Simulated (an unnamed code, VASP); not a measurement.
## Si2Ge in VASP and in the unnamed code

```
Ge Si
1.0
     3.46031   -0.00729   -3.47570
     3.46031   -0.00729    3.47570
    -1.71212   -8.73523    0.00000
Ge Si
4 8
Cartesian
  1.7461 -6.7652 2.6068
  1.7461 -6.7652 -0.8689
  3.4624 -1.9846 -2.6068
  3.4624 -1.9846 0.8689
  5.1920 -0.8701 -0.8689
  1.7317 -0.8628 -0.8689
  0.0165 -7.8797 0.8689
  3.4768 -7.8870 0.8689
  3.4681 -4.6268 -0.8689
  3.4681 -4.6268 2.6068
  1.7404 -4.1230 0.8689
  1.7404 -4.1230 -2.6068
```

Alike in both runs: functional PBE; k mesh 8 × 8 × 6; occupations gaussian, width 0.1 eV; no spin polarisation.

The unnamed code relaxed the structure, and its values are those at the end. VASP's run is a single point on that final structure, the one shown.

|  | VASP | unnamed code |
| --- | --- | --- |
| version | VASP 6.6.1 | unnamed code |
| potentials or method | VASP PAW PBE potentials, release 64 (Ge_d, Si) | scalar-relativistic, plane waves, PAW |
| plane-wave cutoff (eV) | 520 | 420 |
| valence electrons in the cell | 88 | 88 |

|  | VASP | unnamed code | unnamed code less VASP |
| --- | --- | --- | --- |
| gap on the k mesh at the Fermi level (eV) | none | none | - |
| pressure (GPa) | 0.0 | 0.0 | +0.01 |
| rms of the force components (eV/Å) | 0.003 | 0.003 | +0.0006 |

A gap of «none» marks a metal or a gap that the smearing closes.

Time and hardware:

- unnamed code: 5.0 min of wall time on 2 threads of an Arm Neoverse V1, started by `dft run input.yaml --threads 2 --pin off --max-ram 5120MiB --backend cpu --events-out ev --progress --plain --runs-dir out`.

Each time is that of a single run on a shared host, so it is rough. The unnamed code's time covers its whole relaxation, of 6 steps. The unnamed code was a development build. These times show the scale of the cost.
